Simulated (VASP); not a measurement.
Runs of VASP 6.6.1 on MgSe. The structure is cubic, space group Fm-3m (No. 225). The conventional cell has a = 5.473 Å, b = 5.473 Å, c = 5.473 Å, α = 90.00°, β = 90.00°, γ = 90.00°. Within 3.6 Å of Mg (site symmetry m-3m) lie 6 Se at 2.74 Å. Se (site symmetry m-3m) has 6 Mg at 2.74 Å within 3.6 Å. 

```tsv
level	k mesh	cutoff (eV)	smearing	grid for exact exchange (PRECFOCK)	share of exact exchange	screening parameter	gap on the mesh (eV)	pressure (GPa)
HSE06	4 × 4 × 4	520	gaussian 0.01 eV	Normal	0.25	0.2079 1/Å	2.62	-0.2
PBE	6 × 6 × 6	600	gaussian 0.2 eV	-	-	-	1.78	1.1
PBE-based screened hybrid with 40 % exact exchange	4 × 4 × 4	520	gaussian 0.01 eV	Normal	0.4	0.5 1/Å	(a)	-0.3
PBE-based global hybrid with 20 % exact exchange	4 × 4 × 4	520	gaussian 0.01 eV	Normal	0.2	-	3.04	0.1
PBE	4 × 4 × 4	600	gaussian 0.01 eV	-	-	-	1.75	(b)
PBE	3 × 3 × 3	600	gaussian 0.01 eV	-	-	-	2.47	2.7
PBE	6 × 6 × 6	600	fermi-dirac 0.001 eV	-	-	-	1.78	1.1
```

Alike in all rows: task single point; potentials or basis VASP PAW PBE potentials, release 64 (Mg, Se); no spin polarisation; cell as given.

Q: Estimate the missing entries.

A: (a) 2.40; (b) 1.5.

Caveats: some runs use coarse meshes; the PAW data sets were made with another functional, which shifts forces and pressure a little (at least some runs); an odd mesh through Γ misses points on the zone boundary, where band edges can lie (at least some runs).

A k mesh can miss the band edges, and the runs leave out spin-orbit coupling on Se.

Cost: 7 timed runs behind this (inputs of 2 atoms) took 5.6 s to 2.6 min of wall time each (median 8.2 s), on one MPI rank of Intel Xeon Platinum 8259CL (Skylake/Cascade Lake). Of these: PBE single point (4 runs), 5.6 to 8.2 s each; HSE06 single point, 2.6 min. Launch command: `mpirun -np 1 vasp_std > vasp.out`. Each time covers all that its run computed. The hosts were shared, so the times are rough.
